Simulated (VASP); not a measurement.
Write the native input for VASP 6.6.1 that does the following.

| Quantity | Value |
| --- | --- |
| Task | single point |
| Functional | r2SCAN |
| Potentials or basis | VASP PAW PBE potentials, release 64 (Fe, Ni) |
| Cutoff | 520 eV |
| k mesh | 12 × 12 × 12 |
| Occupations | gaussian, width 0.05 eV |
| Spin | no spin polarisation |
| Dipole correction | no |
| Further INCAR settings | ALGO = Normal; EDIFF = 1e-07; NBANDS = 27 |

The system is FeNi3.

```
CELL_PARAMETERS angstrom
3.51435 0.00000 0.00000
0.00000 3.51435 0.00000
0.00000 0.00000 3.51435
ATOMIC_POSITIONS crystal
Fe 0.00000 0.00000 0.00000
Ni 0.00000 0.50000 0.50000
Ni 0.50000 0.00000 0.50000
Ni 0.50000 0.50000 0.00000
```

One way to write it, as run:

POSCAR

```
FeNi3
1.0
    3.5143498106      0.0000000000      0.0000000000
    0.0000000000      3.5143498106      0.0000000000
    0.0000000000      0.0000000000      3.5143498106
Fe Ni
1 3
Direct
    0.0000000000      0.0000000000      0.0000000000
    0.0000000000      0.5000000000      0.5000000000
    0.5000000000      0.0000000000      0.5000000000
    0.5000000000      0.5000000000      0.0000000000
```

INCAR.step1

```
SYSTEM = FeNi3
ALGO = Normal
EDIFF = 1E-4
ENCUT = 520
GGA = PE
ISMEAR = 0
LASPH = .TRUE.
LCHARG = .FALSE.
LREAL = .FALSE.
LWAVE = .TRUE.
NBANDS = 27
NELM = 100
PREC = Accurate
SIGMA = 0.05
```

INCAR.step2

```
SYSTEM = FeNi3
ALGO = Normal
EDIFF = 1E-7
ENCUT = 520
ISIF = 2
ISMEAR = 0
ISTART = 1
LASPH = .TRUE.
LCHARG = .FALSE.
LMIXTAU = .TRUE.
LREAL = .FALSE.
LWAVE = .FALSE.
METAGGA = R2SCAN
NBANDS = 27
NELM = 100
PREC = Accurate
SIGMA = 0.05
```

KPOINTS

```
k-points
0
G
  12 12 12
  0 0 0
```

Potentials or basis: VASP PAW PBE potentials, release 64 (Fe, Ni).

Launch:

```console
$ cat potpaw_PBE.64/Fe/POTCAR potpaw_PBE.64/Ni/POTCAR > POTCAR
$ cp INCAR.step1 INCAR
$ mpirun -np 1 vasp_std > vasp.out
$ cp INCAR.step2 INCAR
$ mpirun -np 1 vasp_std > vasp.out
```

It gave:

| Quantity | Value |
| --- | --- |
| Pressure | -11.0 GPa |
| Band gap on the k mesh | zero (bands 19 and 20 overlap by 1.12 eV) |

Caveat: the cell stands under tension; the PAW data sets were made with another functional, which shifts forces and pressure a little; the run has no spin polarisation.

Run time: 2.9 min on 1 thread of Intel(R) Xeon(R) 6975P-C (Granite Rapids) (shared host), peak memory 0.23 GiB.
